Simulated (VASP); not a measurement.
Si62C (a cell with a defect): single point with PBEsol

System: Si62C (a cell with a defect).

```
Si C
1.0
    10.86000    0.00000    0.00000
     0.00000   10.86000    0.00000
     0.00000    0.00000   10.86000
Si C
62 1
Direct
  0.49726 0.99901 0.99821
  0.62576 0.12161 0.12436
  0.75831 0.23785 0.99657
  0.87320 0.36807 0.12580
  0.75109 0.99688 0.24927
  0.87392 0.12307 0.37486
  0.10987 0.11143 0.09814
  0.24780 0.25269 0.00175
  0.37373 0.37732 0.12942
  0.50539 0.49687 0.00155
  0.63061 0.62848 0.12389
  0.75992 0.76183 0.00236
  0.89756 0.90614 0.10325
  0.24070 0.99608 0.23625
  0.37225 0.11661 0.36678
  0.49984 0.24730 0.24871
  0.62321 0.37392 0.37479
  0.75017 0.49793 0.24930
  0.87593 0.62802 0.36945
  0.49162 0.99550 0.50634
  0.62929 0.11852 0.62567
  0.74910 0.24955 0.49980
  0.86878 0.38094 0.62482
  0.76075 0.99775 0.75548
  0.89971 0.11347 0.88433
  0.99758 0.49663 0.00226
  0.12207 0.62536 0.12367
  0.23835 0.74128 0.98201
  0.36530 0.86884 0.11255
  0.00171 0.23816 0.24171
  0.12251 0.36814 0.37014
  0.24797 0.50310 0.25397
  0.37325 0.62865 0.37873
  0.49673 0.74815 0.24642
  0.62190 0.87213 0.37883
  0.00096 0.99982 0.50167
  0.12277 0.13123 0.62467
  0.25342 0.24583 0.49309
  0.37818 0.36934 0.62095
  0.50063 0.50134 0.50007
  0.62201 0.62950 0.62724
  0.75488 0.74848 0.50399
  0.88820 0.87019 0.63525
  0.22250 0.00959 0.77437
  0.37225 0.12946 0.87696
  0.50440 0.24616 0.74749
  0.63051 0.36822 0.87677
  0.74728 0.50621 0.75389
  0.87912 0.62923 0.87901
  0.99863 0.76016 0.24059
  0.12450 0.87452 0.37400
  0.99944 0.49934 0.49576
  0.12615 0.62198 0.62582
  0.24882 0.75472 0.50584
  0.35552 0.88490 0.64424
  0.99754 0.25545 0.74781
  0.12530 0.37640 0.87347
  0.25363 0.49452 0.74595
  0.37737 0.61870 0.87320
  0.49454 0.75515 0.75155
  0.62651 0.87533 0.87517
  0.02267 0.74871 0.76656
  0.00171 0.02853 0.99401
```

```
Program             : VASP 6.6.1
Task                : single point
Functional          : PBEsol
Potentials or basis : VASP PAW PBE potentials, release 64 (Si, C)
Cutoff              : 520 eV
k mesh              : 1 × 1 × 1
Occupations         : fermi-dirac, width 0.05 eV
Spin                : collinear spin, zero start
```

```yaml
Largest_force: 1.989 eV/Å
Net_moment: 0.00 μB per cell
Valence_electrons_inside_the_program's_atomic_spheres: Si 1.69, 1.70, 1.68, 1.65, 1.67, 1.58, 1.66, 1.62, 1.61 (each value once); C 2.32
```

Forces on the atoms (eV/Å):
```
Si  -0.016  0.002 -0.009
Si  -0.028  0.038 -0.007
Si  -0.153  0.123 -0.018
Si  -0.008 -0.008  0.006
Si   0.124  0.052 -0.142
Si   0.010  0.022  0.011
Si  -0.037  0.131  0.262
Si  -0.041 -0.033 -0.032
Si  -0.014 -0.017 -0.036
Si  -0.009  0.064 -0.023
Si   0.056  0.055 -0.003
Si   0.066  0.063 -0.089
Si   0.308  0.270 -0.409
Si   0.031  0.008  0.016
Si  -0.004  0.029  0.007
Si  -0.009  0.017  0.012
Si   0.015  0.019 -0.003
Si   0.014  0.014 -0.015
Si   0.003  0.074 -0.078
Si   0.103  0.054 -0.086
Si   0.025  0.010  0.027
Si  -0.004 -0.007  0.010
Si   0.057 -0.068  0.035
Si   0.022 -0.004  0.016
Si  -0.219  0.028  0.188
Si  -0.006  0.002  0.002
Si   0.024  0.014 -0.032
Si  -0.028  0.032 -0.082
Si   0.004 -0.013 -0.011
Si   0.027  0.120  0.145
Si   0.017  0.070  0.043
Si   0.003  0.018 -0.016
Si   0.021  0.002 -0.026
Si   0.017  0.022 -0.015
Si   0.091  0.022 -0.097
Si   0.003 -0.001  0.010
Si   0.037 -0.058  0.049
Si  -0.030  0.011  0.006
Si   0.006 -0.031 -0.005
Si  -0.006 -0.005 -0.004
Si   0.018 -0.007 -0.026
Si   0.000  0.019 -0.027
Si   0.004 -0.022 -0.009
Si   0.475 -0.455 -0.449
Si  -0.026 -0.042 -0.045
Si   0.012  0.006  0.016
Si  -0.057  0.075 -0.018
Si   0.007 -0.013 -0.025
Si   0.007 -0.023 -0.036
Si   0.063  0.113 -0.116
Si   0.020  0.029 -0.009
Si  -0.002  0.032 -0.018
Si   0.024 -0.023 -0.033
Si  -0.011 -0.019 -0.047
Si   0.153 -0.052 -0.157
Si   0.026 -0.102  0.119
Si   0.013  0.033 -0.005
Si   0.018 -0.016 -0.019
Si  -0.009  0.018 -0.020
Si   0.034 -0.022 -0.001
Si  -0.005  0.019 -0.029
Si   0.047 -0.038 -0.029
C   -1.281 -0.654  1.374
```

Levels at points of the mesh, in eV from the Fermi level:
Spin up:
```csv
k point,band 124,band 125,band 126,band 127,band 128,band 129
"(0.00, 0.00, 0.00)",-0.66,-0.64,-0.11,0.02,0.10,0.15
```
Spin down:
| k point | band 124 | band 125 | band 126 | band 127 | band 128 | band 129 |
| --- | --- | --- | --- | --- | --- | --- |
| (0.00, 0.00, 0.00) | -0.66 | -0.64 | -0.11 | 0.02 | 0.10 | 0.15 |

It took 15 min on 1 thread of Intel(R) Xeon(R) Platinum 8259CL CPU @ 2.50GHz (Skylake/Cascade Lake) (shared host), peak memory 1.5 GiB.

Caveat: the k points lie up to 0.58 Å⁻¹ apart; the cell carries a net charge on a neutralising background, which shifts energy and pressure; the cell is charged against a uniform background, so pressure and absolute levels hang on convention; no moment was typed at the start, so none could form; the PAW data sets were made with another functional, which shifts forces and pressure a little.
